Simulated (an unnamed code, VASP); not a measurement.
Al3Cu2: VASP beside the unnamed code

```xyz
5
Lattice="4.5152 0.0000 0.0000 0.0000 4.5152 0.0000 0.0000 0.0000 4.5152" Properties=species:S:1:pos:R:3 pbc="T T T"
Al    2.2576    0.0000    0.0000
Al    0.0000    2.2576    0.0000
Al    0.0000    0.0000    2.2576
Cu    2.2576    2.2576    2.2576
Cu    0.0000    0.0000    0.0000
```

Change from the starting cell: species swapped into the Tl2F3 type (Pm-3m, No. 221).

Alike in both runs: functional PBE; k mesh 8 × 8 × 8; occupations gaussian, width 0.1 eV; no spin polarisation.

The unnamed code relaxed the structure, and its values are those at the end. VASP's run is a single point on that final structure, the one shown.

|  | VASP | unnamed code |
| --- | --- | --- |
| version | VASP 6.6.1 | unnamed code |
| potentials or method | VASP PAW PBE potentials, release 64 (Al, Cu), cutoff 520 eV | scalar-relativistic, plane waves, PAW |
| valence electrons in the cell | 31 | 47 |

```tsv
	VASP	unnamed code	unnamed code less VASP
gap on the k mesh at the Fermi level (eV)	none	none	-
pressure (GPa)	0.0	0.0	-0.07
```

A gap of «none» marks a metal or a gap that the smearing closes. The functional is the same, so the differences come from potentials, cutoffs and numerics. VASP's potentials hold 31 valence electrons a cell and the unnamed code's 47, so a difference there can come from the potentials and not from the codes.

How long it took:

|  | VASP | unnamed code |
| --- | --- | --- |
| wall time | not given | 35 s |
| run on | 1 core | 1 thread |
| processor | Intel Xeon Platinum 8488C (Sapphire Rapids) | Arm Neoverse N1 |
| launch command | `mpirun -np 1 vasp_std > vasp.out` | `dft run input.yaml --threads 1 --pin off --max-ram 2048MiB --backend cpu --events-out ev --progress --plain --runs-dir out` |

Each time is that of a single run on a shared host, so it is rough. The unnamed code's time covers its whole relaxation, of 3 steps. The unnamed code was a development build. These times show the scale of the cost.
